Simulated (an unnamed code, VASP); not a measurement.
## One calculation of Ti, two programs

Contents of INCAR:

```
SYSTEM = Ti
PREC = Accurate
ENCUT = 520
EDIFF = 1E-6
ISMEAR = 0
SIGMA = 0.15
LREAL = .False.
LASPH = .True.
NELM = 100
ALGO = Fast
ISIF = 2
LWAVE = .False.
LCHARG = .True.
GGA = PS
LELF = .True.
LVHAR = .True.
NBANDS = 12
```

File KPOINTS:

```
Automatic mesh
0
Gamma
  26 26 26
  0 0 0
```

POSCAR

```
Ti
1.0
    0.0000000000      2.0279211513      2.0634097714
    2.0279211513      0.0000000000      2.0634097714
    2.0279211513      2.0279211513      0.0000000000
Ti
1
Direct
    0.0000000000      0.0000000000      0.0000000000
```

Input for the unnamed code:

```yaml
crystal:
  lattice:
    - [0.0, 2.0279211513, 2.0634097714]
    - [2.0279211513, 0.0, 2.0634097714]
    - [2.0279211513, 2.0279211513, 0.0]
  atoms:
    - { symbol: Ti, position: [0.0, 0.0, 0.0] }
basis:
  ecutwfc: 420
kpoints:
  mp_grid: { grid: [26, 26, 26] }
hamiltonian:
  xc: pbesol
scf:
  occupations: { method: gaussian, width: 0.15 }
output:
  forces: true
  stress: true
  eigenvalues: true
  write_density: true
  write_potential: true
  elf: true
  volumetric_format: npy
```

Change from the starting cell: strain +0.0175 x Voigt [0, 0, 1, 0, 0, 0], atoms carried along.

Alike in both runs: task single point; functional PBEsol; k mesh 26 × 26 × 26; occupations gaussian, width 0.15 eV; no spin polarisation.

|  | VASP | unnamed code |
| --- | --- | --- |
| version | VASP 6.6.1 | unnamed code |
| potentials or method | VASP PAW PBE potentials, release 64 (Ti_sv) | scalar-relativistic, plane waves, PAW |
| plane-wave cutoff (eV) | 520 | 420 |
| valence electrons in the cell | 12 | 12 |

VASP gave:

| Item | Value |
| --- | --- |
| gap on the k mesh at the Fermi level (eV) | none |
| pressure (GPa) | -2.1 |
| traceless stress, the component that is largest in VASP (GPa) | -0.41 |

**Question.** Which values does the unnamed code return?

**Answer.** gap on the k mesh at the Fermi level (eV): none; pressure (GPa): -1.9; traceless stress, the component that is largest in VASP (GPa): -0.40.

VASP's potentials were made for PBE, not for PBEsol. A gap of «none» marks a metal or a gap that the smearing closes.

Cost of the runs:

|  | unnamed code | VASP |
| --- | --- | --- |
| wall time | 35 s | not given |
| run on | 1 thread | 1 core |
| processor | Intel Xeon at 2.5 GHz (Skylake/Cascade Lake) | Intel Xeon Platinum 8259CL (Skylake/Cascade Lake) |
| launch command | `dft run input.yaml --threads 1 --pin off --max-ram 2560MiB --backend cpu --events-out ev --progress --plain --runs-dir out` | `mpirun -np 1 vasp_std > vasp.out` |

Each time is that of a single run on a shared host, so it is rough. A run may also have computed things that aren't shown. The unnamed code was a development build. These times show the scale of the cost.
